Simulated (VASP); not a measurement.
Bi2Se3:

```
Bi Se
1.0
     7.45233    0.00000    0.00000
    -3.72617    6.45391    0.00000
     0.00000    0.00000    3.24568
Bi Se
2 3
Direct
  0.33333 0.66667 0.50000
  0.66667 0.33333 0.50000
  0.24723 0.00000 0.50000
  0.00000 0.24723 0.50000
  0.75277 0.75277 0.50000
```

The cell was generated, and may not be a known phase.

```yaml
Program: VASP 6.6.1
Task: relaxation of cell and atoms
Functional: PBE
Potentials_or_basis: VASP PAW PBE potentials, release 64 (Bi_d, Se)
Cutoff: 600 eV
k_mesh: 6 × 6 × 12
Occupations: gaussian, width 0.1 eV
Spin: no spin polarisation
```

At the start: pressure 0.5 GPa; volume 31.22 Å³/atom.

Question: Where does the relaxation end?

Answer: Over 30 steps the energy falls by 29.8 meV/atom and the volume is 33.84 Å³/atom (+8.4 %); space group P-62m (No. 189, to 0.1 Å) before and after.

The path:
```tsv
step	energy change (eV)	largest force (eV/Å)	pressure (GPa)	volume (Å³)
1	0.0000	0.0933	0.46	156.11
2	-0.0555	0.2836	-0.36	158.11
3	-0.0629	0.3593	-0.82	159.22
4	-0.0636	0.3418	-0.72	158.95
5	-0.0780	0.2330	0.19	156.40
6	-0.0786	0.2509	0.04	156.80
7	-0.0915	0.1397	0.57	156.29
8	-0.0925	0.0957	0.77	156.10
9	-0.1027	0.1003	0.52	157.80
10	-0.1172	0.1061	-0.21	162.95
11	-0.1293	0.1271	-0.31	164.18
12	-0.1352	0.1549	-0.40	165.65
13	-0.1419	0.0567	0.17	164.86
14	-0.1422	0.0335	0.29	164.68
15	-0.1448	0.0085	0.25	165.69
16	-0.1453	0.0093	0.20	166.36
17	-0.1470	0.0355	-0.14	168.22
18	-0.1470	0.0362	-0.14	168.25
19	-0.1478	0.0372	-0.07	168.17
20	-0.1479	0.0372	-0.03	168.15
21	-0.1482	0.0112	0.09	167.94
22	-0.1482	0.0093	0.09	167.92
23	-0.1484	0.0085	0.05	168.30
24	-0.1484	0.0086	0.02	168.49
25	-0.1486	0.0204	-0.05	168.88
26	-0.1486	0.0248	-0.08	169.02
27	-0.1487	0.0237	-0.06	169.08
28	-0.1488	0.0212	-0.03	169.25
29	-0.1490	0.0053	0.03	169.21
30	-0.1490	0.0012	0.04	169.20
```

Final structure:
```
CELL_PARAMETERS angstrom
7.85013 0.00000 0.00000
-3.92506 6.79841 0.00000
0.00000 0.00000 3.17036
ATOMIC_POSITIONS crystal
Bi 0.33333 0.66667 0.50000
Bi 0.66667 0.33333 0.50000
Se 0.27684 0.00000 0.50000
Se 0.00000 0.27684 0.50000
Se 0.72316 0.72316 0.50000
```

The PBE cell relaxation behind this (5 atoms in its input) took 29 min of wall time on one MPI rank of Intel Xeon 6975P-C (Granite Rapids). Launch command: `mpirun -np 1 vasp_std > vasp.out`. The host was shared, so the time is rough.
